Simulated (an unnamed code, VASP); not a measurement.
**One calculation of Zr2SiC2, two programs**

The input INCAR:

```
SYSTEM = Zr2SiC2
  PREC = Accurate
  ENCUT = 600
  EDIFF = 1E-7
  ISMEAR = 0
  SIGMA = 0.1
  LREAL = .FALSE.
  LASPH = .TRUE.
  NELM = 100
  ALGO = Normal
  ISIF = 3
  LWAVE = .FALSE.
  LCHARG = .FALSE.
  GGA = PE
  IBRION = 2
  NSW = 100
  EDIFFG = -0.01
```

KPOINTS

```
Automatic mesh
0
G
  12 12 6
  0 0 0
```

The input POSCAR:

```
Zr2SiC2
1.0
    3.7922496294      0.0000000000      0.0000000000
   -1.8961248147      3.2841845166      0.0000000000
    0.0000000000      0.0000000000      6.6149763196
Zr Si C
2 1 2
Direct
    0.3333333333      0.6666666667      0.2493983427
    0.6666666667      0.3333333333      0.7506016573
    0.0000000000      0.0000000000      0.5000000000
    0.0000000000      0.0000000000      0.7999843071
    0.0000000000      0.0000000000      0.2000156929
```

Input for the unnamed code:

```yaml
crystal:
  lattice:
    - [3.7922496294, 0.0, 0.0]
    - [-1.8961248147, 3.2841845166, 0.0]
    - [0.0, 0.0, 6.6149763196]
  atoms:
    - { symbol: Zr, position: [0.3333333333, 0.6666666667, 0.2493983427] }
    - { symbol: Zr, position: [0.6666666667, 0.3333333333, 0.7506016573] }
    - { symbol: Si, position: [0.0, 0.0, 0.5] }
    - { symbol: C, position: [0.0, 0.0, 0.7999843071] }
    - { symbol: C, position: [0.0, 0.0, 0.2000156929] }
basis:
  ecutwfc: 420
kpoints:
  mp_grid: { grid: [12, 12, 6] }
hamiltonian:
  xc: pbe
scf:
  occupations: { method: gaussian, width: 0.1 }
output:
  forces: true
  stress: true
  eigenvalues: true
  write_density: true
  write_potential: true
  elf: true
  volumetric_format: npy
relax:
  adjacent_minimum: "off"
  f_tol: 0.01
  max_steps: 80
  cell: { stress_tol: 0.05 }
```

Alike in both runs: task relaxation of cell and atoms; functional PBE; k mesh 12 × 12 × 6; occupations gaussian, width 0.1 eV; no spin polarisation.

|  | VASP | unnamed code |
| --- | --- | --- |
| version | VASP 6.6.1 | unnamed code |
| potentials or method | VASP PAW PBE potentials, release 64 (Zr_sv, Si, C) | scalar-relativistic, plane waves, PAW |
| plane-wave cutoff (eV) | 600 | 420 |
| valence electrons in the cell | 36 | 36 |

The unnamed code gave:

* gap on the k mesh at the Fermi level, each at its own relaxed structure (eV): none
* relaxed volume (Å³/atom): 16.61
* relaxed length of the cell vector where the two differ most in proportion (Å): 6.676

Problem. Estimate VASP's values.

Solution. gap on the k mesh at the Fermi level, each at its own relaxed structure (eV): none; relaxed volume (Å³/atom): 16.49; relaxed length of the cell vector where the two differ most in proportion (Å): 6.628.

A gap of «none» marks a metal or a gap that the smearing closes.

Run times:

- unnamed code: 57 s of wall time on 1 thread of an Arm Neoverse V2, started by `dft run input.yaml --threads 1 --pin off --max-ram 2560MiB --backend cpu --events-out ev --progress --plain --runs-dir out`.

Each time is that of a single run on a host shared with other jobs, which can slow it. The unnamed code's time covers its whole relaxation, of 6 steps. The unnamed code was a development build.
